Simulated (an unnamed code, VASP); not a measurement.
## Zr2NbC3 in VASP and in the unnamed code

```
CELL_PARAMETERS angstrom
2.03939 -7.19367 0.00000
2.03939 7.19367 0.00000
0.00000 0.00000 3.23719
ATOMIC_POSITIONS crystal
Zr 0.16497 0.83503 0.00000
Zr 0.83503 0.16497 0.00000
Nb 0.50000 0.50000 0.00000
C 0.00000 0.00000 0.00000
C 0.50000 0.00000 0.50000
C 0.00000 0.50000 0.50000
```

Change from the starting cell: species swapped into the NaH2Pd3 type (Cmmm, No. 65).

Alike in both runs: functional PBE; k mesh 4 × 4 × 6; occupations gaussian, width 0.1 eV; no spin polarisation.

The unnamed code relaxed the structure, and its values are those at the end. VASP's run is a single point on that final structure, the one shown.

|  | VASP | unnamed code |
| --- | --- | --- |
| version | VASP 6.6.1 | unnamed code |
| potentials or method | VASP PAW PBE potentials, release 64 (Zr_sv, Nb_sv, C) | scalar-relativistic, plane waves, PAW |
| plane-wave cutoff (eV) | 520 | 420 |
| valence electrons in the cell | 49 | 49 |

```csv
,VASP,unnamed code,unnamed code less VASP
gap on the k mesh at the Fermi level (eV),none,none,-
pressure (GPa),0.0,0.0,-0.04
rms of the force components (eV/Å),0.009,0.003,-0.0060
```

A gap of «none» marks a metal or a gap that the smearing closes.

The k mesh is coarse, so the values compare programs but aren't converged.

Cost of the runs:

- unnamed code: 54 s of wall time on 1 thread of an AMD EPYC 9R45 (Zen 5), started by `dft run input.yaml --threads 1 --pin off --max-ram 2560MiB --backend cpu --events-out ev --progress --plain --runs-dir out`.

Each time is that of a single run on a shared host, so it is rough. The unnamed code's time covers its whole relaxation, of 24 steps. The unnamed code was a development build. These times show the scale of the cost.
